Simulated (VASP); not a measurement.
Wanted: the native input for a VASP 6.6.1 run.

```
Task                   : single point
Functional             : PBEsol
Potentials or basis    : VASP PAW PBE potentials, release 64 (Si, W_sv)
Cutoff                 : 520 eV
k mesh                 : 14 × 14 × 14
Occupations            : gaussian, width 0.15 eV
Spin                   : no spin polarisation
Dipole correction      : no
Further INCAR settings : ALGO = Fast; EDIFF = 1e-06; NBANDS = 31
```

The structure of SiW3 lies in POSCAR:

```
SiW3
1.0
   -2.4483355223      2.4483355223      2.7060550509
    2.4483355223     -2.4483355223      2.7060550509
    2.4483355223      2.4483355223     -2.7060550509
Si W
1 3
Direct
    0.0000000000      0.0000000000      0.0000000000
    0.5000000000      0.5000000000      0.0000000000
    0.5000000000      0.0000000000      0.5000000000
    0.0000000000      0.5000000000      0.5000000000
```

This cell differs from its parent crystal: strain -0.050 along x and y, +0.050 along z.

These files were run (other wordings do the same):

INCAR

```
SYSTEM = SiW3
PREC = Accurate
ENCUT = 520
EDIFF = 1E-6
ISMEAR = 0
SIGMA = 0.15
LREAL = .FALSE.
LASPH = .TRUE.
NELM = 80
ALGO = Fast
ISIF = 2
LWAVE = .FALSE.
LCHARG = .FALSE.
GGA = PS
NBANDS = 31
```

KPOINTS

```
regular mesh
0
G
  14 14 14
  0 0 0
```

Potentials or basis: VASP PAW PBE potentials, release 64 (Si, W_sv).

The run is started by

```console
$ cat potpaw_PBE.64/Si/POTCAR potpaw_PBE.64/W_sv/POTCAR > POTCAR
$ mpirun -np 1 vasp_std > vasp.out
```

Results of the run:

```
Pressure               : 17.6 GPa
Band gap on the k mesh : zero (bands 23 and 24 overlap by 1.84 eV)
```

Caveat: the cell differs from its parent crystal (strain -0.050 along x and y, +0.050 along z); the stress differs along the axes, from -10 to 32 GPa; the PAW data sets were made with another functional, which shifts forces and pressure a little; spin-orbit coupling is left out, which moves the levels of the heavy elements.

Wall time 7 min on 1 thread of Intel(R) Xeon(R) Platinum 8488C (Sapphire Rapids) (shared host), peak memory 0.5 GiB.
